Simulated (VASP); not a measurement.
# C in VASP: notebook

C is run at these levels: LDA; tasks: relaxation of cell and atoms.

All numbers are computed with VASP 6.6.1; they aren't measurements. Logs are shortened: lines on timing, memory, paths and dates and some standing lists are left out, and cuts for length are marked.

## (1) The cell of the first run

Symmetry: C2/m, No. 12, monoclinic system. The conventional cell has a = 4.255 Å, b = 2.457 Å, c = 3.765 Å, α = 90.00°, β = 111.49°, γ = 90.00°. C (site symmetry m) has 3 C at 1.42 Å within 1.9 Å.

## (2) Relaxation of cell and atoms, LDA

Contents of INCAR:

```
SYSTEM = C
  PREC = Accurate
  ENCUT = 600
  EDIFF = 1E-7
  ISMEAR = -1
  SIGMA = 0.05
  LREAL = .FALSE.
  LASPH = .TRUE.
  NELM = 120
  ALGO = Normal
  ISIF = 3
  LWAVE = .FALSE.
  LCHARG = .FALSE.
  GGA = CA
  IBRION = 2
  NSW = 80
  EDIFFG = -0.02
  GGA_COMPAT = .FALSE.
  NELMIN = 4
```

Contents of KPOINTS:

```
Automatic mesh
0
G
  10 10 6
  0 0 0
```

Contents of POSCAR:

```
C
1.0
    2.1273200000     -1.2282800000      0.0000000000
    2.1273200000      1.2282800000      0.0000000000
   -1.3790700000      0.0000000000      3.5028300000
C
2
Direct
    0.8333600000      0.8333600000      0.0000900000
    0.1666400000      0.1666400000      0.9999100000
```

Potentials or basis: VASP PAW LDA potentials, release 64 (C).

The run is started by

```console
> cat potpaw_LDA.64/C/POTCAR > POTCAR
> mpirun -np 1 vasp_std > vasp.out
```

OUTCAR:

```text
SYSTEM = C
   PREC = Accurate
   ENCUT = 600
   EDIFF = 1E-7
   ISMEAR = -1
   LREAL = .FALSE.
   LASPH = .TRUE.
   NELM = 120
   ISIF = 3
   GGA = CA
   IBRION = 2
   NSW = 80
   EDIFFG = -0.02
   NELMIN = 4

 ion  position               nearest neighbor table
   1  0.833  0.833  0.000-   2 1.42   2 1.42   2 1.42
   2  0.167  0.167  1.000-   1 1.42   1 1.42   1 1.42

  LATTYP: Found a base centered monoclinic cell.
 ALAT       =     4.2546400000
 B/A-ratio  =     0.5773837504
 C/A-ratio  =     0.8848047021
 COS(beta)  =    -0.3663330234

  Lattice vectors:

 A1 = (   2.1273200000,  -1.2282800000,   0.0000000000)
 A2 = (   2.1273200000,   1.2282800000,   0.0000000000)
 A3 = (  -1.3790700000,   0.0000000000,   3.5028300000)

Analysis of symmetry for initial positions (statically):
=====================================================================
 Subroutine PRICEL returns:
 Original cell was already a primitive cell.

 Routine SETGRP: Setting up the symmetry group for a
 base centered monoclinic supercell.

 Subroutine GETGRP returns: Found  4 space group operations
 (whereof  4 operations were pure point group operations)
 out of a pool of  4 trial point group operations.

The static configuration has the point symmetry C_2h.

Analysis of symmetry for dynamics (positions and initial velocities):
=====================================================================
 Subroutine PRICEL returns:
 Original cell was already a primitive cell.

 Routine SETGRP: Setting up the symmetry group for a
 base centered monoclinic supercell.

 Subroutine GETGRP returns: Found  4 space group operations
 (whereof  4 operations were pure point group operations)
 out of a pool of  4 trial point group operations.

The dynamic configuration has the point symmetry C_2h.

 Subroutine INISYM returns: Found  4 space group operations
 (whereof  4 operations are pure point group operations),
 and found     1 'primitive' translations

----------------------------------------------------------------------------------------

                                     Primitive cell

  volume of cell :      18.3054

  direct lattice vectors                    reciprocal lattice vectors
     2.127320000 -1.228280000  0.000000000     0.235037512 -0.407073306  0.092534660
     2.127320000  1.228280000  0.000000000     0.235037512  0.407073306  0.092534660
    -1.379070000  0.000000000  3.502830000     0.000000000  0.000000000  0.285483452

  length of vectors
     2.456453163  2.456453163  3.764525478     0.479076165  0.479076165  0.285483452

  position of ions in fractional coordinates (direct lattice)
     0.833360000  0.833360000  0.000090000
     0.166640000  0.166640000  0.999910000

  ion indices of the primitive-cell ions
   primitive index   ion index
                 1           1
                 2           2

----------------------------------------------------------------------------------------

 KPOINTS: Automatic mesh

Automatic generation of k-mesh.
 Grid dimensions read from file:
 generate k-points for:   10   10    6

 Generating k-lattice:

  Cartesian coordinates                     Fractional coordinates (reciprocal lattice)
     0.023503751 -0.040707331  0.009253466     0.100000000  0.000000000  0.000000000
     0.023503751  0.040707331  0.009253466     0.000000000  0.100000000  0.000000000
     0.000000000  0.000000000  0.047580575     0.000000000  0.000000000  0.166666667

  Length of vectors
     0.047907616  0.047907616  0.047580575

  Shift w.r.t. Gamma in fractional coordinates (k-lattice)
     0.000000000  0.000000000  0.000000000

 Subroutine IBZKPT returns following result:
 ===========================================

 Found    172 irreducible k-points:

 Following reciprocal coordinates:
            Coordinates               Weight
  0.000000  0.000000  0.000000      1.000000
  0.100000  0.000000 -0.000000      4.000000
  0.200000  0.000000 -0.000000      4.000000
  0.300000  0.000000 -0.000000      4.000000
  0.400000 -0.000000 -0.000000      4.000000
  0.500000  0.000000 -0.000000      2.000000
[... 16 lines left out ...]
  0.300000  0.300000 -0.000000      2.000000
  0.400000  0.300000 -0.000000      4.000000
 [... further k-points ...]
   k-points           NKPTS =    172   k-points in BZ     NKDIM =    172   number of bands    NBANDS=      8
   number of dos      NEDOS =    301   number of ions     NIONS =      2
   total plane-waves  NPLWV =  12000
   dimension x,y,z NGX =    20 NGY =   20 NGZ =   30
   dimension x,y,z NGXF=    40 NGYF=   40 NGZF=   60
   ions per type =               2
   NGX,Y,Z   is equivalent  to a cutoff of  13.54, 13.54, 13.25 a.u.
   NGXF,Y,Z  is equivalent  to a cutoff of  27.07, 27.07, 26.50 a.u.
 SYSTEM =  C
   PREC   = accura    normal or accurate (medium, high low for compatibility)
   ISTART =      0    job   : 0-new  1-cont  2-samecut
   ICHARG =      2    charge: 1-file 2-atom 10-const
   ISPIN  =      1    spin polarized calculation?
   LNONCOLLINEAR =      F non collinear calculations
   LSORBIT =      F    spin-orbit coupling
   LASPH  =      T    aspherical Exc in radial PAW
   ENCUT  =  600.0 eV  44.10 Ry    6.64 a.u.   4.91  4.91  7.52*2*pi/ulx,y,z
   NELM   =    120;   NELMIN=  4; NELMDL= -5     # of ELM steps
   EDIFF  = 0.1E-06   stopping-criterion for ELM
   LREAL  =      F    real-space projection
   EDIFFG = -.2E-01   stopping-criterion for IOM
   NSW    =     80    number of steps for IOM
   IBRION =      2    ionic relax: 0-MD 1-quasi-New 2-CG
   NFREE  =      1    steps in history (QN), initial steepest desc. (CG)
   ISIF   =      3    stress and relaxation
   ISYM   =      2    0-nonsym 1-usesym 2-fastsym
   POTIM  = 0.5000    time-step for ionic-motion
   TEBEG  =    0.0;   TEEND  =   0.0 temperature during run
   PSTRESS=    0.0 pullay stress
   NELECT =       8.0000    total number of electrons
   NUPDOWN=      -1.0000    fix difference up-down
   EMIN   =  10.00;   EMAX   =-10.00  energy-range for DOS
   EFERMI =   0.00;   METHOD = LEGACY
   ISMEAR =    -1;   SIGMA  =   0.05  broadening in eV -4-tet -1-fermi 0-gaus
   EFERMI_NEDOS =   21; number of points for ismear=-14 and -15
   IALGO  =     38    algorithm
   IMIX   =      4    mixing-type and parameters
     AMIX     =   0.40;   BMIX     =  1.00
     AMIX_MAG =   1.60;   BMIX_MAG =  1.00
  volume/ion in A,a.u.               =       9.15        61.77
  Fermi-wavevector in a.u.,A,eV,Ry     =   1.242353  2.347707 20.999795  1.543441
  Thomas-Fermi vector in A             =   2.376711
   LORBIT       =      0    0 simple, 1 ext, 2 COOP (PROOUT), +10 PAW based schemes
   GGA     = CA    functional components
   LHFCALC =     F    Hartree Fock is set to
   AEXX    =    0.0000 exact exchange contribution
   IVDW    =     0    specifies the selected vdW correction
   LEPSILON=     F    determine dielectric tensor
   LRPA    =     F    only Hartree local field effects (RPA)
 conjugate gradient relaxation of ions
 non-spin polarized calculation
  energy-cutoff  :      600.00
  volume of cell :       18.31
 maximum number of plane-waves:       623
   NGX =  9   NGY =  9   NGZ = 15

--------------------------------------- Ionic step        1  -------------------------------------------

 number of electron       8.0000000 magnetization

 Free energy of the ion-electron system (eV)
  ---------------------------------------------------
  ext. energy  EPLUGINS =         0.00000000
  ---------------------------------------------------
  free energy    TOTEN  =       -20.22858866 eV

  energy without entropy =      -20.22858862  energy(sigma->0) =      -20.22858864

------------------------ aborting loop because EDIFF is reached ----------------------------------------

  FORCE on cell =-STRESS in cart. coord.  units (eV):
  Direction    XX          YY          ZZ          XY          YZ          ZX
  --------------------------------------------------------------------------------------
  -------------------------------------------------------------------------------------
  Total       -0.5773860     -0.5861669     -0.1439535      0.0000000      0.0000000     -0.0035080
  in kB      -50.5356182    -51.3041665    -12.5995038      0.0000000      0.0000000     -0.3070331
  external PRESSURE =     -38.1464295 kB  Pullay stress =       0.0000000 kB
[... 89 lines left out ...]
  FREE ENERGIE OF THE ION-ELECTRON SYSTEM (eV)
  ---------------------------------------------------
  free  energy   TOTEN  =       -20.2311967504 eV

  energy  without entropy=      -20.2311967208  energy(sigma->0) =      -20.23119674

[... ionic steps 4 to 10 ...]

--------------------------------------- Ionic step       11  -------------------------------------------

 number of electron       8.0000000 magnetization

------------------------ aborting loop because EDIFF is reached ----------------------------------------

  FORCE on cell =-STRESS in cart. coord.  units (eV):
  Direction    XX          YY          ZZ          XY          YZ          ZX
  --------------------------------------------------------------------------------------
  -------------------------------------------------------------------------------------
  Total       -0.0290878      0.0310438     -0.0104080      0.0000000      0.0000000     -0.0044411
  in kB       -2.7127918      2.8952099     -0.9706709      0.0000000      0.0000000     -0.4141874
  external PRESSURE =      -0.2627509 kB  Pullay stress =       0.0000000 kB
[... 57 lines left out ...]
  energy  without entropy=      -20.2357568240  energy(sigma->0) =      -20.23575697

--------------------------------------- Ionic step       13  -------------------------------------------

 number of electron       8.0000000 magnetization

 Free energy of the ion-electron system (eV)
  ---------------------------------------------------
  ext. energy  EPLUGINS =         0.00000000
  ---------------------------------------------------
  free energy    TOTEN  =       -20.23591953 eV

  energy without entropy =      -20.23591926  energy(sigma->0) =      -20.23591939

 E-fermi :   4.9115     XC(G=0): -10.8808

 val. band max:        4.3570828396   @ k =  -0.3000   0.3000   0.0000
 cond. band min:       5.4791873791   @ k =  -0.3000   0.4000   0.3333
 fundamental gap:      1.1221045395
 Fermi energy:         4.9115132897

 k-point     1 :       0.0000    0.0000    0.0000
  band No.  band energies     occupation
      1     -14.8253      2.00000
      2      -1.8169      2.00000
      3       1.8258      2.00000
      4       1.8333      2.00000
      5       8.7133      0.00000
      6      13.2927      0.00000
      7      13.2942      0.00000
      8      16.3380      0.00000
[... 243 lines left out ...]
 k-point    24 :       0.4000    0.3000   -0.0000
  band No.  band energies     occupation
      1     -11.6334      2.00000
      2      -5.0174      2.00000
      3      -1.8551      2.00000
      4       0.6469      2.00000
      5       8.7978      0.00000
      6      13.5098      0.00000
      7      14.5838      0.00000
      8      20.2016      0.00000

 [... further k-points ...]

------------------------ aborting loop because EDIFF is reached ----------------------------------------

  FORCE on cell =-STRESS in cart. coord.  units (eV):
  Direction    XX          YY          ZZ          XY          YZ          ZX
  --------------------------------------------------------------------------------------
  -------------------------------------------------------------------------------------
  Total       -0.0036249     -0.0196983     -0.0087083      0.0000000      0.0000000     -0.0046436
  in kB       -0.3382672     -1.8381732     -0.8126253      0.0000000      0.0000000     -0.4333252
  external PRESSURE =      -0.9963552 kB  Pullay stress =       0.0000000 kB
[... 17 lines left out ...]
  FREE ENERGIE OF THE ION-ELECTRON SYSTEM (eV)
  ---------------------------------------------------
  free  energy   TOTEN  =       -20.2359195279 eV

  energy  without entropy=      -20.2359192609  energy(sigma->0) =      -20.23591939

 reached required accuracy - stopping structural energy minimisation
```

Run time: 2.6 min. Hardware: 1 thread of Intel Xeon (Emerald Rapids), shared host; peak memory 0.14 GiB.

What came out:

* Free energy: -20.2359 eV
* Relaxed volume: 8.58 Å³/atom
* Relaxed cell: a = 2.446 Å, b = 2.446 Å, c = 3.590 Å, α = 109.48°, β = 109.48°, γ = 60.01°
* Space group after relaxing (to 0.1 Å): R-3m (No. 166)
* Energy gained by relaxing: 3.7 meV/atom
* Ionic steps: 13
* Pressure after relaxing: -0.1 GPa
* Largest force after relaxing: 0.007 eV/Å

Forces on the atoms (eV/Å):
```
C    0.007  0.000 -0.001
C   -0.007  0.000  0.001
```

Step by step:
| step | energy change (eV) | largest force (eV/Å) | pressure (GPa) | volume (Å³) |
| --- | --- | --- | --- | --- |
| 1 | 0.0000 | 0.0033 | -3.81 | 18.31 |
| 2 | 0.0110 | 0.0043 | 8.09 | 17.73 |
| 3 | -0.0026 | 0.0021 | -0.36 | 18.13 |
| 4 | -0.0026 | 0.0021 | -0.29 | 18.13 |
| 5 | -0.0031 | 0.0033 | -0.28 | 18.07 |
| 6 | -0.0043 | 0.0184 | -0.22 | 17.90 |
| 7 | -0.0063 | 0.0489 | -0.09 | 17.55 |
| 8 | -0.0067 | 0.1105 | 0.34 | 16.86 |
| 9 | -0.0072 | 0.0803 | 0.09 | 17.20 |
| 10 | -0.0060 | 0.3712 | -0.45 | 17.12 |
| 11 | -0.0073 | 0.0426 | -0.03 | 17.18 |
| 12 | -0.0072 | 0.0725 | -0.24 | 17.15 |
| 13 | -0.0073 | 0.0068 | -0.10 | 17.17 |

Final structure:
```yaml
crystal:
  lattice:
    - [2.11813, -1.22310, -0.00290]
    - [2.11813, 1.22310, -0.00290]
    - [-1.37790, 0.00000, 3.31554]
  atoms:
    - { symbol: C, position: [0.83336, 0.83336, 0.00014] }
    - { symbol: C, position: [0.16664, 0.16664, 0.99986] }
```

## (3) Relaxation of cell and atoms, LDA

This run uses another cell than the first one, of 8.74 Å³/atom.

Contents of INCAR:

```
PREC     = Accurate       # precision mode
ENCUT    = 600            # plane-wave cutoff, eV
EDIFF    = 1E-7           # SCF threshold, eV
ISMEAR   = -1             # smearing method
SIGMA    = 0.05           # smearing width, eV
LREAL    = F              # projectors in reciprocal space
LASPH    = T              # aspherical terms in the spheres
NELM     = 120            # most SCF steps
ALGO     = Normal         # electronic algorithm
ISIF     = 3              # what is computed and relaxed
LWAVE    = F              # write WAVECAR
LCHARG   = F              # write CHGCAR
GGA      = CA             # functional
IBRION   = 2              # ionic algorithm
NSW      = 80             # ionic steps
EDIFFG   = -0.02          # ionic threshold
GGA_COMPAT= F            
NELMIN   = 4
```

Contents of KPOINTS:

```
regular mesh
0
Gamma
  10 10 10
```

Contents of POSCAR:

```
C
1.0
    1.2280300000      0.7090000000      3.3470100000
   -1.2280300000      0.7090000000      3.3470100000
    0.0000000000     -1.4180100000      3.3470100000
C
2
Direct
    0.8360000000      0.8360000000      0.8360000000
    0.1640000000      0.1640000000      0.1640000000
```

Potentials or basis: VASP PAW LDA potentials, release 64 (C).

The run is started by

```console
> cat potpaw_LDA.64/C/POTCAR > POTCAR
> mpirun -np 1 vasp_std > vasp.out
```

Wall time 1.7 min (1 thread of Intel Xeon (Emerald Rapids), shared host); peak memory 0.14 GiB.

Results (log left out):

| Item | Value |
| --- | --- |
| Free energy | -20.2336 eV |
| Relaxed volume | 8.66 Å³/atom |
| Relaxed cell | a = 3.628 Å, b = 3.628 Å, c = 3.628 Å, α = 39.41°, β = 39.41°, γ = 39.41° |
| Space group after relaxing (to 0.1 Å) | R-3m (No. 166) |
| Energy gained by relaxing | 13.2 meV/atom |
| Ionic steps | 5 |
| Pressure after relaxing | -0.1 GPa |

Stress tensor (GPa, compression positive):
```
-0.05  0.00  0.00
 0.00 -0.05  0.00
 0.00  0.00 -0.32
```

Step by step:
| step | energy change (eV) | largest force (eV/Å) | pressure (GPa) | volume (Å³) |
| --- | --- | --- | --- | --- |
| 1 | 0.0000 | 0.9113 | -3.77 | 17.48 |
| 2 | -0.0027 | 0.6009 | 8.49 | 16.97 |
| 3 | -0.0247 | 0.1316 | 2.47 | 17.22 |
| 4 | -0.0220 | 0.2099 | -4.17 | 17.47 |
| 5 | -0.0264 | 0.0008 | -0.14 | 17.31 |

Final structure:
```
C
1.0
     1.22303    0.70612    3.34150
    -1.22303    0.70612    3.34150
     0.00000   -1.41224    3.34150
C
2
Cartesian
  0.0000 0.0000 8.3542
  0.0000 0.0000 1.6703
```

LDA usually gives volumes a few per cent too small. Zero-point motion and thermal expansion aren't in these numbers.
